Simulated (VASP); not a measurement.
# AlGaN2 (P-4m2) in VASP: a series of runs

Runs on AlGaN2. Level: LDA. Tasks: single point.

Everything below comes from runs of VASP 6.6.1. Logs are shortened: lines on timing, memory, paths and dates and some standing lists are left out, and cuts for length are marked.

## Step 1: The cell of the first run

Symmetry: P-4m2, No. 115, tetragonal system. Conventional cell: a = 3.047 Å, b = 3.047 Å, c = 4.291 Å, α = 90.00°, β = 90.00°, γ = 90.00°. Al (site symmetry -4m2) has 4 N at 1.83 Å within 2.4 Å. Ga (site symmetry -4m2) has 4 N at 1.89 Å within 2.5 Å. N (site symmetry 2mm) has 2 Al at 1.83 Å and 2 Ga at 1.89 Å within 2.4 Å.

## Step 2: Single point, LDA (strain -0.030 along x and y, -0.030 along z)

Input file INCAR:

```
SYSTEM = AlGaN2
ALGO = Normal ; EDIFF = 1E-6
ENCUT = 1330 ; GGA = CA
GGA_COMPAT = .FALSE. ; ISIF = 2
ISMEAR = 0 ; LASPH = .TRUE.
LCHARG = .FALSE. ; LREAL = .FALSE.
LWAVE = .FALSE. ; NBANDS = 21
NELM = 120 ; PREC = Accurate
SIGMA = 0.05
```

Input file KPOINTS:

```
k-points
0
G
  8 8 6
  0 0 0
```

Input file POSCAR:

```
AlGaN2
1.0
    3.0466507372      0.0000000000      0.0000000000
    0.0000000000      3.0466507372      0.0000000000
    0.0000000000      0.0000000000      4.2911228018
Al Ga N
1 1 2
Direct
    0.5000000000      0.5000000000      0.5000000000
    0.0000000000      0.0000000000      0.0000000000
    0.5000000000      0.0000000000      0.7382648100
    0.0000000000      0.5000000000      0.2617351900
```

Potentials or basis: VASP PAW LDA potentials, release 64 (Al, Ga_d, N_h).

Started as:

```sh
$ cat potpaw_LDA.64/Al/POTCAR potpaw_LDA.64/Ga_d/POTCAR potpaw_LDA.64/N_h/POTCAR > POTCAR
$ mpirun -np 1 vasp_std > vasp.out
```

OUTCAR:

```text
SYSTEM = AlGaN2
   EDIFF = 1E-6
   ENCUT = 1330
   GGA = CA
   ISIF = 2
   ISMEAR = 0
   LASPH = .TRUE.
   LREAL = .FALSE.
   NELM = 120
   PREC = Accurate

 ion  position               nearest neighbor table
   1  0.500  0.500  0.500-   3 1.83   4 1.83   3 1.83   4 1.83   2 3.04   2 3.04   2 3.04   2 3.04
                             2 3.04   2 3.04   2 3.04   2 3.04
   2  0.000  0.000  0.000-   3 1.89   4 1.89   4 1.89   3 1.89   1 3.04   1 3.04   1 3.04   1 3.04
                             1 3.04   1 3.04   1 3.04   1 3.04
   3  0.500  0.000  0.738-   1 1.83   1 1.83   2 1.89   2 1.89
   4  0.000  0.500  0.262-   1 1.83   1 1.83   2 1.89   2 1.89

  LATTYP: Found a simple tetragonal cell.
 ALAT       =     3.0466507372
 C/A-ratio  =     1.4084721788

  Lattice vectors:

 A1 = (   3.0466507372,   0.0000000000,   0.0000000000)
 A2 = (   0.0000000000,   3.0466507372,   0.0000000000)
 A3 = (   0.0000000000,   0.0000000000,   4.2911228018)

Analysis of symmetry for initial positions (statically):
=====================================================================
 Subroutine PRICEL returns:
 Original cell was already a primitive cell.

 Routine SETGRP: Setting up the symmetry group for a
 simple tetragonal supercell.

 Subroutine GETGRP returns: Found  8 space group operations
 (whereof  8 operations were pure point group operations)
 out of a pool of 16 trial point group operations.

The static configuration has the point symmetry D_2d.

Analysis of symmetry for dynamics (positions and initial velocities):
=====================================================================
 Subroutine PRICEL returns:
 Original cell was already a primitive cell.

 Routine SETGRP: Setting up the symmetry group for a
 simple tetragonal supercell.

 Subroutine GETGRP returns: Found  8 space group operations
 (whereof  8 operations were pure point group operations)
 out of a pool of 16 trial point group operations.

The dynamic configuration has the point symmetry D_2d.

 Subroutine INISYM returns: Found  8 space group operations
 (whereof  8 operations are pure point group operations),
 and found     1 'primitive' translations

----------------------------------------------------------------------------------------

                                     Primitive cell

  volume of cell :      39.8305

[... 90 lines left out ...]
   ENCUT  = 1330.0 eV  97.75 Ry    9.89 a.u.   9.06  9.06 12.76*2*pi/ulx,y,z
   NELM   =    120;   NELMIN=  2; NELMDL= -5     # of ELM steps
   EDIFF  = 0.1E-05   stopping-criterion for ELM
   LREAL  =      F    real-space projection
   EDIFFG = 0.1E-04   stopping-criterion for IOM
   NSW    =      0    number of steps for IOM
   IBRION =     -1    ionic relax: 0-MD 1-quasi-New 2-CG
   NFREE  =      0    steps in history (QN), initial steepest desc. (CG)
   ISIF   =      2    stress and relaxation
   ISYM   =      2    0-nonsym 1-usesym 2-fastsym
   POTIM  = 0.5000    time-step for ionic-motion
   TEBEG  =    0.0;   TEEND  =   0.0 temperature during run
   PSTRESS=    0.0 pullay stress
   NELECT =      26.0000    total number of electrons
   NUPDOWN=      -1.0000    fix difference up-down
   EMIN   =  10.00;   EMAX   =-10.00  energy-range for DOS
   EFERMI =   0.00;   METHOD = LEGACY
   ISMEAR =     0;   SIGMA  =   0.05  broadening in eV -4-tet -1-fermi 0-gaus
   EFERMI_NEDOS =   21; number of points for ismear=-14 and -15
   IALGO  =     38    algorithm
   IMIX   =      4    mixing-type and parameters
     AMIX     =   0.40;   BMIX     =  1.00
     AMIX_MAG =   1.60;   BMIX_MAG =  1.00
  volume/ion in A,a.u.               =       9.96        67.20
  Fermi-wavevector in a.u.,A,eV,Ry     =   1.420127  2.683651 27.439695  2.016761
  Thomas-Fermi vector in A             =   2.541075
   LORBIT       =      0    0 simple, 1 ext, 2 COOP (PROOUT), +10 PAW based schemes
   GGA     = CA    functional components
   LHFCALC =     F    Hartree Fock is set to
   AEXX    =    0.0000 exact exchange contribution
   IVDW    =     0    specifies the selected vdW correction
   LEPSILON=     F    determine dielectric tensor
   LRPA    =     F    only Hartree local field effects (RPA)
 non-spin polarized calculation
 Gauss-broadening in eV      SIGMA  =   0.05
  energy-cutoff  :     1330.00
  volume of cell :       39.83
 maximum number of plane-waves:      4420
   NGX = 19   NGY = 19   NGZ = 25

 number of electron      26.0000002 magnetization

 Free energy of the ion-electron system (eV)
  ---------------------------------------------------
  ext. energy  EPLUGINS =         0.00000000
  ---------------------------------------------------
  free energy    TOTEN  =       -30.17899640 eV

  energy without entropy =      -30.17899640  energy(sigma->0) =      -30.17899640

 E-fermi :   6.9379     XC(G=0): -12.1922

 val. band max:        6.7291946149   @ k =   0.0000   0.0000   0.0000
 cond. band min:       9.9888792728   @ k =   0.5000   0.5000   0.0000
 fundamental gap:      3.2596846579
 Fermi energy:         6.9378535905

 k-point     1 :       0.0000    0.0000    0.0000
  band No.  band energies     occupation
      1      -9.3324      2.00000
      2      -7.5949      2.00000
      3      -6.3871      2.00000
      4      -6.3871      2.00000
      5      -6.3414      2.00000
      6      -6.1202      2.00000
[... 565 lines left out ...]
     20      19.4680      0.00000
     21      19.4784      0.00000

 [... further k-points ...]

------------------------ aborting loop because EDIFF is reached ----------------------------------------

  FORCE on cell =-STRESS in cart. coord.  units (eV):
  Direction    XX          YY          ZZ          XY          YZ          ZX
  --------------------------------------------------------------------------------------
  -------------------------------------------------------------------------------------
  Total        4.1728570      4.1728570      4.0517883      0.0000000      0.0000000     -0.0000000
  in kB      167.8524962    167.8524962    162.9825271      0.0000000      0.0000000     -0.0000000
  external PRESSURE =     166.2291731 kB  Pullay stress =       0.0000000 kB

 VOLUME and BASIS-vectors are now :
 -----------------------------------------------------------------------------
  energy-cutoff  :     1330.00
  volume of cell :       39.83
      direct lattice vectors                 reciprocal lattice vectors
     3.046650737  0.000000000  0.000000000     0.328229287  0.000000000  0.000000000
     0.000000000  3.046650737  0.000000000     0.000000000  0.328229287  0.000000000
     0.000000000  0.000000000  4.291122802     0.000000000  0.000000000  0.233039241

 POSITION                                       TOTAL-FORCE (eV/Angst)
 -----------------------------------------------------------------------------------
      1.52333      1.52333      2.14556         0.000000     -0.000000      0.000000
      0.00000      0.00000      0.00000        -0.000000      0.000000      0.000000
      1.52333      0.00000      3.16798         0.000000      0.000000      0.171780
      0.00000      1.52333      1.12314         0.000000      0.000000     -0.171780
 -----------------------------------------------------------------------------------
    total drift:                                0.000000     -0.000000     -0.000000

  FREE ENERGIE OF THE ION-ELECTRON SYSTEM (eV)
  ---------------------------------------------------
  free  energy   TOTEN  =       -30.1789964028 eV

  energy  without entropy=      -30.1789964028  energy(sigma->0) =      -30.17899640
```

OSZICAR:

```text
N       E                     dE             d eps       ncg     rms          rms(c)
DAV:   1     0.283518655833E+03    0.28352E+03   -0.21659E+04  2726   0.339E+03
DAV:   2     0.143512972082E+02   -0.26917E+03   -0.25165E+03  2655   0.682E+02
DAV:   3    -0.323033931930E+02   -0.46655E+02   -0.45379E+02  3050   0.167E+02
DAV:   4    -0.351535006926E+02   -0.28501E+01   -0.28307E+01  3032   0.409E+01
DAV:   5    -0.352293512946E+02   -0.75851E-01   -0.75819E-01  3130   0.610E+00    0.122E+01
DAV:   6    -0.302467386518E+02    0.49826E+01   -0.14067E+01  4052   0.573E+01    0.330E+00
DAV:   7    -0.302415342246E+02    0.52044E-02   -0.13111E+00  2640   0.815E+00    0.213E+00
DAV:   8    -0.301870533153E+02    0.54481E-01   -0.15315E-01  3666   0.419E+00    0.556E-01
DAV:   9    -0.301789093408E+02    0.81440E-02   -0.28554E-02  3626   0.267E+00    0.130E-01
DAV:  10    -0.301790834837E+02   -0.17414E-03   -0.55046E-03  2970   0.587E-01    0.926E-02
DAV:  11    -0.301789965775E+02    0.86906E-04   -0.49167E-04  3114   0.201E-01    0.229E-02
DAV:  12    -0.301789962755E+02    0.30201E-06   -0.27340E-05  3173   0.498E-02    0.268E-03
DAV:  13    -0.301789964028E+02   -0.12736E-06   -0.21201E-06  2326   0.125E-02
   1 F= -.30178996E+02 E0= -.30178996E+02  d E =-.404337E-11
```

Wall time 93 s (1 thread of AMD EPYC 9R45 (Zen 5), shared host); peak memory 0.32 GiB.

What came out:

```
Free energy            : -30.1790 eV
Pressure               : 16.6 GPa
Largest force          : 0.172 eV/Å
Band gap on the k mesh : 3.26 eV (least direct gap 3.56 eV)
```

Forces on the atoms (eV/Å):
```
Al   0.000  0.000  0.000
Ga   0.000  0.000  0.000
N    0.000  0.000  0.172
N    0.000  0.000 -0.172
```

Levels at points of the mesh, in eV from the valence-band top:
```
           k point  band 9  band 10  band 11  band 12  band 13  band 14  band 15  band 16  band 17  band 18
(0.00, 0.00, 0.00)   -2.57    -2.57    -0.31     0.00     0.00     3.56     3.59     7.96    11.80    11.80
(0.50, 0.00, 0.00)   -4.70    -3.24    -3.12    -1.08    -0.76     7.36     7.78     8.36     8.96    10.79
(0.50, 0.50, 0.00)   -5.26    -2.53    -2.50    -2.50    -2.48     3.26     3.26     6.69     9.05    13.23
(0.00, 0.00, 0.50)   -2.56    -1.75    -1.75    -1.07    -1.07     5.59     5.76     8.59     9.67    11.45
(0.50, 0.00, 0.50)   -6.73    -1.06    -0.97    -0.65    -0.62     5.84     7.17     9.57     9.92    10.53
(0.50, 0.50, 0.50)   -4.62    -4.47    -3.61    -3.61    -3.56     6.31     6.31     9.70    11.14    11.75
```

Caveat: the cell differs from its parent crystal (strain -0.030 along x and y, -0.030 along z); the cell stands under pressure.

## Step 3: Single point, LDA (strain -0.030 along x and y, -0.015 along z)

Input file INCAR:

```
PREC = Accurate
ENCUT = 1330
EDIFF = 1E-6
ISMEAR = 0
SIGMA = 0.05
LREAL = False
LASPH = True
NELM = 120
ALGO = Normal
ISIF = 2
LWAVE = False
LCHARG = True
LELF = True
LVHAR = True
NBANDS = 21
GGA_COMPAT = False
```

Input file KPOINTS:

```
Automatic mesh
0
Gamma
  8 8 6
```

POSCAR: that of step 2 with these lines changed.

```diff
@@ -4,3 +4,3 @@
     0.0000000000      3.0466507372      0.0000000000
-    0.0000000000      0.0000000000      4.2911228018
+    0.0000000000      0.0000000000      4.3574803709
 Al Ga N
```

Potentials or basis: VASP PAW LDA potentials, release 64 (Al, Ga_d, N_h).

Started as:

```sh
$ cat potpaw_LDA.64/Al/POTCAR potpaw_LDA.64/Ga_d/POTCAR potpaw_LDA.64/N_h/POTCAR > POTCAR
$ mpirun -np 1 vasp_std > vasp.out
```

It took 3.7 min on 1 thread of Intel Xeon Platinum 8259CL at 2.50GHz (Skylake/Cascade Lake), shared host; peak memory 0.35 GiB.

Results (log left out):

* Free energy: -30.2320 eV
* Pressure: 12.6 GPa
* Largest force: 0.208 eV/Å
* Band gap on the k mesh: 3.20 eV (least direct gap 3.42 eV)

Forces on the atoms (eV/Å):
```
Al   0.000  0.000  0.000
Ga   0.000  0.000  0.000
N    0.000  0.000  0.208
N    0.000  0.000 -0.208
```

Stress tensor (GPa, compression positive):
```
13.37  0.00  0.00
 0.00 13.37  0.00
 0.00  0.00 10.95
```

Levels at points of the mesh, in eV from the valence-band top:
| k point | band 9 | band 10 | band 11 | band 12 | band 13 | band 14 | band 15 | band 16 | band 17 | band 18 |
| --- | --- | --- | --- | --- | --- | --- | --- | --- | --- | --- |
| (0.00, 0.00, 0.00) | -2.47 | -2.47 | -0.36 | 0.00 | 0.00 | 3.42 | 3.62 | 8.03 | 11.64 | 11.64 |
| (0.50, 0.00, 0.00) | -4.71 | -3.27 | -3.19 | -1.02 | -0.70 | 7.32 | 7.65 | 8.40 | 8.91 | 10.48 |
| (0.50, 0.50, 0.00) | -5.19 | -2.56 | -2.52 | -2.52 | -2.51 | 3.20 | 3.20 | 6.47 | 8.91 | 13.12 |
| (0.00, 0.00, 0.50) | -2.65 | -1.68 | -1.68 | -1.03 | -1.03 | 5.49 | 5.62 | 8.44 | 9.67 | 11.26 |
| (0.50, 0.00, 0.50) | -6.67 | -1.02 | -1.00 | -0.75 | -0.56 | 5.68 | 7.02 | 9.48 | 9.82 | 10.54 |
| (0.50, 0.50, 0.50) | -4.58 | -4.40 | -3.56 | -3.56 | -3.52 | 6.16 | 6.16 | 9.46 | 11.07 | 11.34 |

Caveat: the cell differs from its parent crystal (strain -0.030 along x and y, -0.015 along z); the cell stands under pressure. A k mesh can miss the band edges.
